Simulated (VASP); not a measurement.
# PtSe2 (v_hb.a) in VASP: single point with PBEsol+D4

Aim: the single point of PtSe2 (v_hb.a) with PBEsol+D4.

Program: VASP 6.6.1. These are calculated values, not measurements. Logs are shortened: lines on timing, memory, paths and dates and some standing lists are left out, and cuts for length are marked.

## (1) The cell of the first run

The cell holds a slab with vacuum, 9 atoms: a = 6.500 Å, b = 6.500 Å, c = 20.820 Å, α = 90.00°, β = 90.00°, γ = 120.00°.

## (2) Single point, PBEsol+D4

INCAR reads:

```
  PREC = Accurate
  ENCUT = 400
  EDIFF = 1E-6
  ISMEAR = 0
  SIGMA = 0.04
  LREAL = F
  LASPH = T
  NELM = 120
  ALGO = Normal
  ISIF = 2
  LWAVE = F
  LCHARG = T
  LDIPOL = T
  IDIPOL = 3
  DIPOL = 0.5 0.5 0.421
  GGA = PS
  IVDW = 13
  LELF = T
  LVHAR = T
  LVACPOTAV = T
  NBANDS = 43
  GGA_COMPAT = F
  NELMDL = -8
```

KPOINTS reads:

```
Automatic mesh
0
Gamma
  6 6 1
```

POSCAR reads:

```
PtSe2
1.0
    5.6293919388      3.2501309512      0.0000000000
   -5.6293919388      3.2501309512      0.0000000000
    0.0000000000      0.0000000000     20.8200000000
Se Pt
6 3
Direct
    0.3333330000      0.3333330000      0.3601312080
    0.6668444057      1.0010159506      0.3601309226
   -0.0008369846      0.6668442746      0.3601305720
    0.3328489108      0.9996063038      0.4811703316
    0.6659180478      0.6673311140      0.4811714013
    0.0005750742      0.3342556290      0.4811703908
   -0.0002201424      0.0003966342      0.4207590948
    0.3331141187      0.6670646810      0.4204864700
    0.6664476182      0.3337315529      0.4208965371
```

Potentials or basis: VASP PAW PBE potentials, release 64 (Se, Pt).

Launch:

```console
$ cat potpaw_PBE.64/Se/POTCAR potpaw_PBE.64/Pt/POTCAR > POTCAR
$ mpirun -np 1 vasp_std > vasp.out
```

OUTCAR:

```text
PREC = Accurate
   ENCUT = 400
   EDIFF = 1E-6
   ISMEAR = 0
   LREAL = F
   LASPH = T
   NELM = 120
   ISIF = 2
   GGA = PS
   IVDW = 13
   NELMDL = -8

 ion  position               nearest neighbor table
   1  0.333  0.333  0.360-   9 2.51   7 2.51   8 2.51
   2  0.667  0.001  0.360-   9 2.51   7 2.51   8 2.51
   3  0.999  0.667  0.360-   9 2.51   7 2.51   8 2.51
   4  0.333  1.000  0.481-   8 2.50   7 2.51   9 2.51
   5  0.666  0.667  0.481-   8 2.50   7 2.51   9 2.51
   6  0.001  0.334  0.481-   8 2.50   7 2.51   9 2.51
   7  1.000  0.000  0.421-   6 2.51   4 2.51   5 2.51   1 2.51   3 2.51   2 2.51
   8  0.333  0.667  0.420-   5 2.50   6 2.50   4 2.50   1 2.51   2 2.51   3 2.51
   9  0.666  0.334  0.421-   2 2.51   3 2.51   1 2.51   4 2.51   6 2.51   5 2.51

  LATTYP: Found a hexagonal cell.
 ALAT       =     6.5002619025
 C/A-ratio  =     3.2029478677

  Lattice vectors:

 A1 = (   5.6293919388,   3.2501309512,   0.0000000000)
 A2 = (  -5.6293919388,   3.2501309512,   0.0000000000)
 A3 = (   0.0000000000,   0.0000000000,  20.8200000000)

Analysis of symmetry for initial positions (statically):
=====================================================================
 Subroutine PRICEL returns:
 Original cell was already a primitive cell.

 Routine SETGRP: Setting up the symmetry group for a
 hexagonal supercell.

 Subroutine GETGRP returns: Found  3 space group operations
 (whereof  1 operations were pure point group operations)
 out of a pool of 24 trial point group operations.

The static configuration has the point symmetry C_1 .
 The point group associated with its full space group is C_3 .

Analysis of symmetry for dynamics (positions and initial velocities):
=====================================================================
 Subroutine PRICEL returns:
 Original cell was already a primitive cell.

 Routine SETGRP: Setting up the symmetry group for a
 hexagonal supercell.

 Subroutine GETGRP returns: Found  3 space group operations
 (whereof  1 operations were pure point group operations)
 out of a pool of 24 trial point group operations.

The dynamic configuration has the point symmetry C_1 .
 The point group associated with its full space group is C_3 .

 Subroutine INISYM returns: Found  3 space group operations
 (whereof  1 operations are pure point group operations),
 and found     1 'primitive' translations

----------------------------------------------------------------------------------------

                                     Primitive cell

  volume of cell :     761.8563

  direct lattice vectors                    reciprocal lattice vectors
     5.629391939  3.250130951  0.000000000     0.088819540  0.153839955  0.000000000
    -5.629391939  3.250130951  0.000000000    -0.088819540  0.153839955  0.000000000
     0.000000000  0.000000000 20.820000000     0.000000000  0.000000000  0.048030740

  length of vectors
     6.500261902  6.500261902 20.820000000     0.177639079  0.177639079  0.048030740

  position of ions in fractional coordinates (direct lattice)
     0.333333000  0.333333000  0.360131208
     0.666844406  0.001015951  0.360130923
     0.999163015  0.666844275  0.360130572
     0.332848911  0.999606304  0.481170332
     0.665918048  0.667331114  0.481171401
     0.000575074  0.334255629  0.481170391
     0.999779858  0.000396634  0.420759095
     0.333114119  0.667064681  0.420486470
     0.666447618  0.333731553  0.420896537

  ion indices of the primitive-cell ions
   primitive index   ion index
                 1           1
                 2           2
                 3           3
                 4           4
                 5           5
                 6           6
                 7           7
                 8           8
                 9           9

----------------------------------------------------------------------------------------

 KPOINTS: Automatic mesh

Automatic generation of k-mesh.
 Grid dimensions read from file:
 generate k-points for:    6    6    1

 Generating k-lattice:

  Cartesian coordinates                     Fractional coordinates (reciprocal lattice)
     0.014803257  0.025639993  0.000000000     0.166666667 -0.000000000  0.000000000
    -0.014803257  0.025639993  0.000000000    -0.000000000  0.166666667  0.000000000
     0.000000000  0.000000000  0.048030740     0.000000000  0.000000000  1.000000000

  Length of vectors
     0.029606513  0.029606513  0.048030740

  Shift w.r.t. Gamma in fractional coordinates (k-lattice)
     0.000000000  0.000000000  0.000000000

 Subroutine IBZKPT returns following result:
 ===========================================

 Found      8 irreducible k-points:

 Following reciprocal coordinates:
            Coordinates               Weight
  0.000000  0.000000  0.000000      1.000000
  0.166667  0.000000  0.000000      6.000000
  0.333333  0.000000  0.000000      6.000000
  0.500000  0.000000  0.000000      3.000000
  0.166667  0.166667  0.000000      6.000000
  0.333333  0.166667  0.000000      6.000000
 -0.333333  0.500000  0.000000      6.000000
  0.333333  0.333333  0.000000      2.000000
   k-points           NKPTS =      8   k-points in BZ     NKDIM =      8   number of bands    NBANDS=     43
   number of dos      NEDOS =    301   number of ions     NIONS =      9
   total plane-waves  NPLWV = 246960
   dimension x,y,z NGX =    42 NGY =   42 NGZ =  140
   dimension x,y,z NGXF=    84 NGYF=   84 NGZF=  280
   ions per type =               6   3
   NGX,Y,Z   is equivalent  to a cutoff of  10.74, 10.74, 11.18 a.u.
   NGXF,Y,Z  is equivalent  to a cutoff of  21.48, 21.48, 22.36 a.u.
 SYSTEM =  unknown system
   PREC   = accura    normal or accurate (medium, high low for compatibility)
   ISTART =      0    job   : 0-new  1-cont  2-samecut
   ICHARG =      2    charge: 1-file 2-atom 10-const
   ISPIN  =      1    spin polarized calculation?
   LNONCOLLINEAR =      F non collinear calculations
   LSORBIT =      F    spin-orbit coupling
   LASPH  =      T    aspherical Exc in radial PAW
   ENCUT  =  400.0 eV  29.40 Ry    5.42 a.u.  10.60 10.60 33.95*2*pi/ulx,y,z
   NELM   =    120;   NELMIN=  2; NELMDL= -8     # of ELM steps
   EDIFF  = 0.1E-05   stopping-criterion for ELM
   LREAL  =      F    real-space projection
   EDIFFG = 0.1E-04   stopping-criterion for IOM
   NSW    =      0    number of steps for IOM
   IBRION =     -1    ionic relax: 0-MD 1-quasi-New 2-CG
   NFREE  =      0    steps in history (QN), initial steepest desc. (CG)
   ISIF   =      2    stress and relaxation
   ISYM   =      2    0-nonsym 1-usesym 2-fastsym
   POTIM  = 0.5000    time-step for ionic-motion
   TEBEG  =    0.0;   TEEND  =   0.0 temperature during run
   PSTRESS=    0.0 pullay stress
   NELECT =      66.0000    total number of electrons
   NUPDOWN=      -1.0000    fix difference up-down
   EMIN   =  10.00;   EMAX   =-10.00  energy-range for DOS
   EFERMI =   0.00;   METHOD = LEGACY
   ISMEAR =     0;   SIGMA  =   0.04  broadening in eV -4-tet -1-fermi 0-gaus
   EFERMI_NEDOS =   21; number of points for ismear=-14 and -15
   IALGO  =     38    algorithm
   IMIX   =      4    mixing-type and parameters
     AMIX     =   0.40;   BMIX     =  1.00
     AMIX_MAG =   1.60;   BMIX_MAG =  1.00
  volume/ion in A,a.u.               =      84.65       571.25
  Fermi-wavevector in a.u.,A,eV,Ry     =   0.724378  1.368876  7.139292  0.524723
  Thomas-Fermi vector in A             =   1.814832
   LORBIT       =      0    0 simple, 1 ext, 2 COOP (PROOUT), +10 PAW based schemes
   GGA     = PS    functional components
   LHFCALC =     F    Hartree Fock is set to
   AEXX    =    0.0000 exact exchange contribution
   IVDW    =    13    specifies the selected vdW correction
   LEPSILON=     F    determine dielectric tensor
   LRPA    =     F    only Hartree local field effects (RPA)
 non-spin polarized calculation
 Gauss-broadening in eV      SIGMA  =   0.04
  energy-cutoff  :      400.00
  volume of cell :      761.86
 maximum number of plane-waves:     13873
   NGX = 21   NGY = 21   NGZ = 67

 dipolmoment           0.000000      0.000000     -0.000046 electrons x Angstroem

 number of electron      65.9999997 magnetization

 dipolmoment           0.000000      0.000000      0.000161 electrons x Angstroem

 Free energy of the ion-electron system (eV)
  ---------------------------------------------------
  ext. energy  EPLUGINS =         0.00000000
  ---------------------------------------------------
  free energy    TOTEN  =       -47.29917689 eV

  energy without entropy =      -47.29917689  energy(sigma->0) =      -47.29917689

 E-fermi :  -2.8645     XC(G=0):  -3.1907

 val. band max:       -3.0753644399   @ k =   0.5000   0.0000   0.0000
 cond. band min:      -1.6776337138   @ k =   0.3333   0.1667   0.0000
 fundamental gap:      1.3977307262
 Fermi energy:        -2.8645301054

 k-point     1 :       0.0000    0.0000    0.0000
  band No.  band energies     occupation
      1     -17.2627      2.00000
      2     -15.5509      2.00000
      3     -15.5509      2.00000
      4     -15.5458      2.00000
      5     -15.5456      2.00000
      6     -15.2586      2.00000
[... 35 lines left out ...]
     42       2.5223      0.00000
     43       2.6687      0.00000

 k-point     2 :       0.1667    0.0000    0.0000
  band No.  band energies     occupation
      1     -17.1630      2.00000
      2     -15.6805      2.00000
      3     -15.5925      2.00000
      4     -15.5667      2.00000
      5     -15.5115      2.00000
      6     -15.2750      2.00000
[... 35 lines left out ...]
     42       2.8329      0.00000
     43       2.8389      0.00000

 k-point     3 :       0.3333    0.0000    0.0000
  band No.  band energies     occupation
      1     -16.8799      2.00000
      2     -16.0205      2.00000
      3     -15.6879      2.00000
      4     -15.5740      2.00000
      5     -15.4550      2.00000
      6     -15.3209      2.00000
[... 35 lines left out ...]
     42       2.7885      0.00000
     43       3.0341      0.00000

 k-point     4 :       0.5000    0.0000    0.0000
  band No.  band energies     occupation
      1     -16.4671      2.00000
      2     -16.4654      2.00000
      3     -15.7317      2.00000
      4     -15.5756      2.00000
      5     -15.3866      2.00000
      6     -15.3861      2.00000
[... 35 lines left out ...]
     42       3.1260      0.00000
     43       3.1269      0.00000

 k-point     5 :       0.1667    0.1667    0.0000
  band No.  band energies     occupation
      1     -16.9716      2.00000
      2     -15.8103      2.00000
      3     -15.8094      2.00000
      4     -15.5028      2.00000
      5     -15.5024      2.00000
      6     -15.3062      2.00000
[... 35 lines left out ...]
     42       2.5070      0.00000
     43       2.6707      0.00000

 k-point     6 :       0.3333    0.1667    0.0000
  band No.  band energies     occupation
      1     -16.6236      2.00000
      2     -16.1958      2.00000
      3     -15.9025      2.00000
      4     -15.5018      2.00000
      5     -15.4321      2.00000
      6     -15.3626      2.00000
[... 35 lines left out ...]
     42       2.4949      0.00000
     43       3.0189      0.00000

 k-point     7 :      -0.3333    0.5000    0.0000
  band No.  band energies     occupation
      1     -16.6236      2.00000
      2     -16.1958      2.00000
      3     -15.9025      2.00000
      4     -15.5018      2.00000
      5     -15.4321      2.00000
      6     -15.3626      2.00000
[... 35 lines left out ...]
     42       2.4949      0.00000
     43       3.0189      0.00000

 k-point     8 :       0.3333    0.3333    0.0000
  band No.  band energies     occupation
      1     -16.2640      2.00000
      2     -16.2623      2.00000
      3     -16.2617      2.00000
      4     -15.4251      2.00000
      5     -15.4248      2.00000
      6     -15.4243      2.00000
[... 35 lines left out ...]
     42       1.8470      0.00000
     43       3.4603      0.00000

------------------------ aborting loop because EDIFF is reached ----------------------------------------

  DFT-D4 for vdW energy calculation

  Edisp (eV):   -1.44660

  FORCE on cell =-STRESS in cart. coord.  units (eV):
  Direction    XX          YY          ZZ          XY          YZ          ZX
  --------------------------------------------------------------------------------------
  -------------------------------------------------------------------------------------
  Total      -4.05381    -4.05381     0.21399     0.00000    -0.00000     0.00000
  in kB      -8.52513    -8.52513     0.45002     0.00000    -0.00000     0.00000
  external pressure =       -5.53 kB  Pullay stress =        0.00 kB

 VOLUME and BASIS-vectors are now :
 -----------------------------------------------------------------------------
  energy-cutoff  :      400.00
  volume of cell :      761.86
      direct lattice vectors                 reciprocal lattice vectors
     5.629391939  3.250130951  0.000000000     0.088819540  0.153839955  0.000000000
    -5.629391939  3.250130951  0.000000000    -0.088819540  0.153839955  0.000000000
     0.000000000  0.000000000 20.820000000     0.000000000  0.000000000  0.048030740

 POSITION                                       TOTAL-FORCE (eV/Angst)
 -----------------------------------------------------------------------------------
      0.00000      2.16675      7.49793        -0.004815      0.000029     -0.029436
      3.74821      2.17063      7.49793         0.002382     -0.004185     -0.029436
      1.87075      5.41474      7.49792         0.002433      0.004155     -0.029436
     -3.75344      4.33065     10.01797        -0.011963      0.013650      0.051617
     -0.00795      4.33323     10.01799         0.017803      0.003535      0.051617
     -1.87842      1.08824     10.01797        -0.005840     -0.017186      0.051617
      5.62592      3.25070      8.76020        -0.000000      0.000000     -0.024767
     -1.87994      3.25071      8.75453        -0.000000      0.000000     -0.012456
      1.87299      3.25071      8.76307         0.000000      0.000000     -0.029319
 -----------------------------------------------------------------------------------
    total drift:                                0.007139     -0.014642      0.002355

  FREE ENERGIE OF THE ION-ELECTRON SYSTEM (eV)
  ---------------------------------------------------
  free  energy   TOTEN  =       -48.7457728710 eV

  energy  without entropy=      -48.7457728710  energy(sigma->0) =      -48.74577287

 vacuum level on the upper side and lower side of the slab         2.653         2.652
```

Run time: 5.5 min. Hardware: 1 thread of AMD EPYC 9R14 (Zen 4), shared host; peak memory 0.54 GiB.

Results:

```
Free energy                : -48.7458 eV
Largest force              : 0.055 eV/Å
Band gap on the k mesh     : 1.40 eV
Dispersion energy per atom : -0.161 eV
```

Forces on the atoms (eV/Å):
```
Se  -0.005  0.000 -0.029
Se   0.002 -0.004 -0.029
Se   0.002  0.004 -0.029
Se  -0.012  0.014  0.052
Se   0.018  0.004  0.052
Se  -0.006 -0.017  0.052
Pt   0.000  0.000 -0.025
Pt   0.000  0.000 -0.012
Pt   0.000  0.000 -0.029
```

Caveat: the PAW data sets were made with another functional, which shifts forces and pressure a little; spin-orbit coupling is left out, which moves the levels of the heavy elements.
